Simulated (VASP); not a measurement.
# NbI (Fm-3m) in VASP: notebook, part 2 of 3

VASP 6.6.1. Earlier steps stand in the parts before.

## Step 3: Single point, PBE

INCAR

```
PREC = Accurate ; ENCUT = 500
EDIFF = 1E-6 ; ISMEAR = -1
SIGMA = 0.0149 ; LREAL = False
LASPH = True ; NELM = 120
ALGO = Normal ; ISIF = 2
LWAVE = False ; LCHARG = False
GGA = PE ; NBANDS = 17
GGA_COMPAT = False
```

KPOINTS

```
regular mesh
0
Gamma
  5 5 5
```

POSCAR

```
NbI
1.0
    0.0000000000      2.8813299065      2.8813299065
    2.8813299065      0.0000000000      2.8813299065
    2.8813299065      2.8813299065      0.0000000000
Nb I
1 1
Direct
    0.0000000000      0.0000000000      0.0000000000
    0.5000000000      0.5000000000      0.5000000000
```

Potentials or basis: VASP PAW PBE potentials, release 64 (Nb_sv, I).

Launch:

```
$ cat potpaw_PBE.64/Nb_sv/POTCAR potpaw_PBE.64/I/POTCAR > POTCAR
$ mpirun -np 1 vasp_std > vasp.out
```

Run time: 7.5 s. Hardware: 1 thread of Intel Xeon 8481C, shared host; peak memory 0.17 GiB.

It converged, with:

```
Free energy            : -9.1948 eV
Pressure               : -0.2 GPa
Band gap on the k mesh : zero (bands 10 and 11 overlap by 2.00 eV)
```

Levels at points of the mesh, in eV from the Fermi level:
```
           k point  band 6  band 7  band 8  band 9  band 10  band 11  band 12  band 13  band 14  band 15
(0.00, 0.00, 0.00)   -3.90   -3.90   -3.90   -1.52    -1.52    -1.52    -1.21    -1.21     0.87     5.84
```

Caveat: the k points lie up to 0.38 Å⁻¹ apart, too coarse for converged energies and pressures of a metal; spin-orbit coupling is left out, which moves the levels of the heavy elements.

## Step 4: Relaxation of cell and atoms, PBE

This run uses another cell than the first one, of 29.88 Å³/atom.

INCAR

```
PREC = Accurate
ENCUT = 500
EDIFF = 1E-7
ISMEAR = -1
SIGMA = 0.0149
LREAL = False
LASPH = True
NELM = 120
ALGO = Normal
ISIF = 3
LWAVE = False
LCHARG = False
GGA = PE
IBRION = 2
NSW = 60
EDIFFG = -0.01
GGA_COMPAT = False
NELMIN = 4
```

KPOINTS is that of step 3.

POSCAR

```
NbI
1.0
    0.0000000000      3.1029240000      3.1029240000
    3.1029240000      0.0000000000      3.1029240000
    3.1029240000      3.1029240000      0.0000000000
Nb I
1 1
Direct
    0.0000000000      0.0000000000      0.0000000000
    0.5000000000      0.5000000000      0.5000000000
```

Launch:

```
$ cat potpaw_PBE.64/Nb_sv/POTCAR potpaw_PBE.64/I/POTCAR > POTCAR
$ mpirun -np 1 vasp_std > vasp.out
```

It took 66 s on 1 thread of Intel Xeon 8481C, shared host; peak memory 0.19 GiB.

Results (log left out):

```
Free energy                           : -9.1976 eV
Relaxed volume                        : 23.87 Å³/atom
Relaxed cell                          : a = 4.072 Å, b = 4.072 Å, c = 4.072 Å, α = 60.00°, β = 60.00°, γ = 60.00°
Space group after relaxing (to 0.1 Å) : Fm-3m (No. 225)
Energy gained by relaxing             : 235.1 meV/atom
Ionic steps                           : 6
Pressure after relaxing               : 0.0 GPa
Band gap on the k mesh                : zero (bands 10 and 11 overlap by 2.01 eV)
```

Step by step:
```csv
step,energy change (eV),largest force (eV/Å),pressure (GPa),volume (Å³)
1,0.0000,0.0000,-10.03,59.75
2,-0.4226,0.0000,5.88,44.99
3,-0.4701,0.0000,-0.22,47.87
4,-0.4701,0.0000,0.17,47.65
5,-0.4702,0.0000,-0.13,47.82
6,-0.4702,0.0000,0.00,47.74
```

Final structure:
```yaml
crystal:
  lattice:
    - [0.00000, 2.87930, 2.87930]
    - [2.87930, 0.00000, 2.87930]
    - [2.87930, 2.87930, 0.00000]
  atoms:
    - { symbol: Nb, position: [0.00000, 0.00000, 0.00000] }
    - { symbol: I, position: [0.50000, 0.50000, 0.50000] }
```

Levels at points of the mesh, in eV from the Fermi level:
```csv
k point,band 7,band 8,band 9,band 10,band 11,band 12,band 13,band 14
"(0.00, 0.00, 0.00)",-3.90,-3.90,-1.52,-1.52,-1.52,-1.21,-1.21,0.89
```

Caveat: the volume moved by over 15 % at a fixed basis, so the end points are rough; spin-orbit coupling is left out, which moves the levels of the heavy elements.

## Step 5: Single point, PBE

INCAR

```
SYSTEM = NbI
PREC     = Accurate       ! precision mode
ENCUT    = 500            ! plane-wave cutoff, eV
EDIFF    = 1E-6           ! SCF threshold, eV
ISMEAR   = 1              ! smearing method
SIGMA    = 0.005          ! smearing width, eV
LREAL    = .FALSE.        ! projectors in reciprocal space
LASPH    = .TRUE.         ! aspherical terms in the spheres
NELM     = 120            ! most SCF steps
ALGO     = Normal         ! electronic algorithm
ISIF     = 2              ! what is computed and relaxed
LWAVE    = .FALSE.        ! write WAVECAR
LCHARG   = .FALSE.        ! write CHGCAR
GGA      = PE             ! functional
NBANDS   = 17             ! bands
GGA_COMPAT= .FALSE.
```

KPOINTS

```
regular mesh
0
G
  5 5 5
  0 0 0
```

POSCAR

```
NbI
1.0
    0.0000000000      2.8815973389      2.8815973389
    2.8815973389      0.0000000000      2.8815973389
    2.8815973389      2.8815973389      0.0000000000
Nb I
1 1
Direct
    0.0000000000      0.0000000000      0.0000000000
    0.5000000000      0.5000000000      0.5000000000
```

Potentials or basis: VASP PAW PBE potentials, release 64 (Nb_sv, I).

Launch:

```
$ cat potpaw_PBE.64/Nb_sv/POTCAR potpaw_PBE.64/I/POTCAR > POTCAR
$ mpirun -np 1 vasp_std > vasp.out
```

OUTCAR:

```text
SYSTEM = NbI
   PREC = Accurate
   ENCUT = 500
   EDIFF = 1E-6
   ISMEAR = 1
   LREAL = .FALSE.
   LASPH = .TRUE.
   NELM = 120
   ISIF = 2
   GGA = PE

 ion  position               nearest neighbor table
   1  0.000  0.000  0.000-   2 2.88   2 2.88   2 2.88   2 2.88   2 2.88   2 2.88
   2  0.500  0.500  0.500-   1 2.88   1 2.88   1 2.88   1 2.88   1 2.88   1 2.88

  LATTYP: Found a face centered cubic cell.
 ALAT       =     5.7631946778

  Lattice vectors:

 A1 = (   0.0000000000,   2.8815973389,   2.8815973389)
 A2 = (   2.8815973389,   0.0000000000,   2.8815973389)
 A3 = (   2.8815973389,   2.8815973389,   0.0000000000)

Analysis of symmetry for initial positions (statically):
=====================================================================
 Subroutine PRICEL returns:
 Original cell was already a primitive cell.

 Routine SETGRP: Setting up the symmetry group for a
 face centered cubic supercell.

 Subroutine GETGRP returns: Found 48 space group operations
 (whereof 48 operations were pure point group operations)
 out of a pool of 48 trial point group operations.

The static configuration has the point symmetry O_h .

Analysis of symmetry for dynamics (positions and initial velocities):
=====================================================================
 Subroutine PRICEL returns:
 Original cell was already a primitive cell.

 Routine SETGRP: Setting up the symmetry group for a
 face centered cubic supercell.

 Subroutine GETGRP returns: Found 48 space group operations
 (whereof 48 operations were pure point group operations)
 out of a pool of 48 trial point group operations.

The dynamic configuration has the point symmetry O_h .

 Subroutine INISYM returns: Found 48 space group operations
 (whereof 48 operations are pure point group operations),
 and found     1 'primitive' translations

----------------------------------------------------------------------------------------

[... 96 lines left out ...]
     AMIX     =   0.40;   BMIX     =  1.00
     AMIX_MAG =   1.60;   BMIX_MAG =  1.00
  volume/ion in A,a.u.               =      23.93       161.47
  Fermi-wavevector in a.u.,A,eV,Ry     =   1.223982  2.312990 20.383307  1.498131
  Thomas-Fermi vector in A             =   2.359073
   LORBIT       =      0    0 simple, 1 ext, 2 COOP (PROOUT), +10 PAW based schemes
   GGA     = PE    functional components
   LHFCALC =     F    Hartree Fock is set to
   AEXX    =    0.0000 exact exchange contribution
   IVDW    =     0    specifies the selected vdW correction
   LEPSILON=     F    determine dielectric tensor
   LRPA    =     F    only Hartree local field effects (RPA)
 non-spin polarized calculation
 Methfessel and Paxton  Order N= 1 SIGMA  =   0.01
  energy-cutoff  :      500.00
  volume of cell :       47.86
 maximum number of plane-waves:      1243
 NGX is ok and might be reduce to    30

 number of electron      20.0000002 magnetization

 Free energy of the ion-electron system (eV)
  ---------------------------------------------------
  ext. energy  EPLUGINS =         0.00000000
  ---------------------------------------------------
  free energy    TOTEN  =        -9.19024025 eV

  energy without entropy =       -9.19003460  energy(sigma->0) =       -9.19017170

 E-fermi :  10.4304     XC(G=0): -10.8594

 val. band max:       10.4288318762   @ k =   0.4000   0.2000   0.0000
 cond. band min:      10.5323549448   @ k =  -0.4000   0.2000   0.0000
 fundamental gap:      0.1035230686
 Fermi energy:        10.4304109323

 k-point     1 :       0.0000    0.0000    0.0000
  band No.  band energies     occupation
      1     -44.9501      2.00000
      2     -21.0774      2.00000
      3     -21.0774      2.00000
      4     -21.0774      2.00000
      5      -5.7815      2.00000
      6       6.5609      2.00000
[... 177 lines left out ...]
      4     -21.0945      2.00000
      5      -4.8375      2.00000
      6       3.4526      2.00000
[... 9 lines left out ...]
     16      16.6653      0.00000
     17      18.3170      0.00000

------------------------ aborting loop because EDIFF is reached ----------------------------------------

  FORCE on cell =-STRESS in cart. coord.  units (eV):
  Direction    XX          YY          ZZ          XY          YZ          ZX
  --------------------------------------------------------------------------------------
  -------------------------------------------------------------------------------------
  Total       -0.0634129     -0.0634129     -0.0634129     -0.0000000      0.0000000     -0.0000000
  in kB       -2.1230402     -2.1230402     -2.1230402     -0.0000000      0.0000000     -0.0000000
  external PRESSURE =      -2.1230402 kB  Pullay stress =       0.0000000 kB

 VOLUME and BASIS-vectors are now :
 -----------------------------------------------------------------------------
  energy-cutoff  :      500.00
  volume of cell :       47.86
      direct lattice vectors                 reciprocal lattice vectors
     0.000000000  2.881597339  2.881597339    -0.173514874  0.173514874  0.173514874
     2.881597339  0.000000000  2.881597339     0.173514874 -0.173514874  0.173514874
     2.881597339  2.881597339  0.000000000     0.173514874  0.173514874 -0.173514874

 POSITION                                       TOTAL-FORCE (eV/Angst)
 -----------------------------------------------------------------------------------
      0.00000      0.00000      0.00000        -0.000000      0.000000     -0.000000
      2.88160      2.88160      2.88160         0.000000     -0.000000      0.000000
 -----------------------------------------------------------------------------------
    total drift:                               -0.000000      0.000000      0.000000

  FREE ENERGIE OF THE ION-ELECTRON SYSTEM (eV)
  ---------------------------------------------------
  free  energy   TOTEN  =        -9.1902402511 eV

  energy  without entropy=       -9.1900345964  energy(sigma->0) =       -9.19017170
```

OSZICAR:

```text
N       E                     dE             d eps       ncg     rms          rms(c)
DAV:   1     0.157787284422E+03    0.15779E+03   -0.95422E+03   340   0.106E+03
DAV:   2    -0.160240489309E+01   -0.15939E+03   -0.15525E+03   479   0.339E+02
DAV:   3    -0.914162251311E+01   -0.75392E+01   -0.74318E+01   512   0.628E+01
DAV:   4    -0.932999999598E+01   -0.18838E+00   -0.18794E+00   519   0.966E+00
DAV:   5    -0.933700798471E+01   -0.70080E-02   -0.70036E-02   491   0.181E+00    0.618E+00
DAV:   6    -0.920649255924E+01    0.13052E+00   -0.47507E-01   487   0.483E+00    0.299E+00
DAV:   7    -0.919195678546E+01    0.14536E-01   -0.39591E-02   463   0.121E+00    0.121E+00
DAV:   8    -0.919027529450E+01    0.16815E-02   -0.83280E-03   456   0.542E-01    0.313E-01
DAV:   9    -0.919020895460E+01    0.66340E-04   -0.62446E-04   404   0.194E-01    0.168E-01
DAV:  10    -0.919024696661E+01   -0.38012E-04   -0.12293E-04   477   0.902E-02    0.271E-02
DAV:  11    -0.919024096115E+01    0.60055E-05   -0.15076E-05   412   0.280E-02    0.152E-02
DAV:  12    -0.919024025109E+01    0.71005E-06   -0.16686E-06   294   0.149E-02
   1 F= -.91902403E+01 E0= -.91901717E+01  d E =-.205655E-03
```

stdout:

```text
POSCAR found type information on POSCAR NbI
 POSCAR found :  2 types and       2 ions
 scaLAPACK will be used
 LDA part: xc-table for (Slater+PW92), standard interpolation
 POSCAR, INCAR and KPOINTS ok, starting setup
 FFT: planning ... GRIDC
 FFT: planning ... GRID_SOFT
 FFT: planning ... GRID
 WAVECAR not read
 entering main loop
```

Run time: 11 s. Hardware: 1 thread of Intel Xeon (Emerald Rapids), shared host; peak memory 0.17 GiB.

Results:

| Item | Value |
| --- | --- |
| Free energy | -9.1902 eV |
| Pressure | -0.2 GPa |
| Band gap on the k mesh | zero (bands 10 and 11 overlap by 2.00 eV) |

Levels at points of the mesh, in eV from the Fermi level:
| k point | band 8 | band 9 | band 10 | band 11 | band 12 | band 13 |
| --- | --- | --- | --- | --- | --- | --- |
| (0.00, 0.00, 0.00) | -3.87 | -1.49 | -1.49 | -1.49 | -1.18 | -1.18 |

Caveat: the k points lie up to 0.38 Å⁻¹ apart, too coarse for converged energies and pressures of a metal; spin-orbit coupling is left out, which moves the levels of the heavy elements.

(Continued in part 3 of 3.)

The gap in the log of VASP goes by the Fermi energy; the results here count the filled bands.